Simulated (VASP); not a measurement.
A run of VASP 6.6.1 is set up as follows.

The input POSCAR:

```
Nb2AlC
1.0
    3.1035729367      0.0000000000      0.0000000000
   -1.5517864683      2.6877730057      0.0000000000
    0.0000000000      0.0000000000     13.9570757994
Al Nb C
2 4 2
Direct
    0.3333333333      0.6666666667      0.7500000000
    0.6666666667      0.3333333333      0.2500000000
    0.3333333333      0.6666666667      0.0894156741
    0.6666666667      0.3333333333      0.5894156741
    0.6666666667      0.3333333333      0.9105843259
    0.3333333333      0.6666666667      0.4105843259
    0.0000000000      0.0000000000      0.0000000000
    0.0000000000      0.0000000000      0.5000000000
```

INCAR.step1

```
ALGO = Normal ; EDIFF = 1E-4
ENCUT = 520 ; GGA = PE
ISMEAR = 0 ; LASPH = T
LCHARG = F ; LREAL = F
LWAVE = T ; NBANDS = 43
NELM = 100 ; PREC = Accurate
SIGMA = 0.1
```

INCAR.step2

```
ALGO = Normal ; EDIFF = 1E-6
ENCUT = 520 ; ISIF = 2
ISMEAR = 0 ; ISTART = 1
LASPH = T ; LCHARG = F
LMIXTAU = T ; LREAL = F
LWAVE = F ; METAGGA = R2SCAN
NBANDS = 43 ; NELM = 100
PREC = Accurate ; SIGMA = 0.1
```

Contents of KPOINTS:

```
k-points
0
Gamma
  12 12 4
```

Potentials or basis: VASP PAW PBE potentials, release 64 (Al, Nb_sv, C).

Run with:

```console
$ cat potpaw_PBE.64/Al/POTCAR potpaw_PBE.64/Nb_sv/POTCAR potpaw_PBE.64/C/POTCAR > POTCAR
$ cp INCAR.step1 INCAR
$ mpirun -np 1 vasp_std > vasp.out
$ cp INCAR.step2 INCAR
$ mpirun -np 1 vasp_std > vasp.out
```

Question: Predict the largest force.

Answer: 0.006 eV/Å.

Question: Estimate the pressure.

Answer: -0.3 GPa.

Forces on the atoms (eV/Å):
```
Al   0.000  0.000  0.000
Al   0.000  0.000  0.000
Nb   0.000  0.000  0.006
Nb   0.000  0.000  0.006
Nb   0.000  0.000 -0.006
Nb   0.000  0.000 -0.006
C    0.000  0.000  0.000
C    0.000  0.000  0.000
```

Caveat: the PAW data sets were made with another functional, which shifts forces and pressure a little.

Cost: the r2SCAN single point behind this (8 atoms in its input) took 8.2 min (wall time) on one MPI rank of Intel Xeon 6975P-C (Granite Rapids). The host was shared with other jobs, which can slow a run.
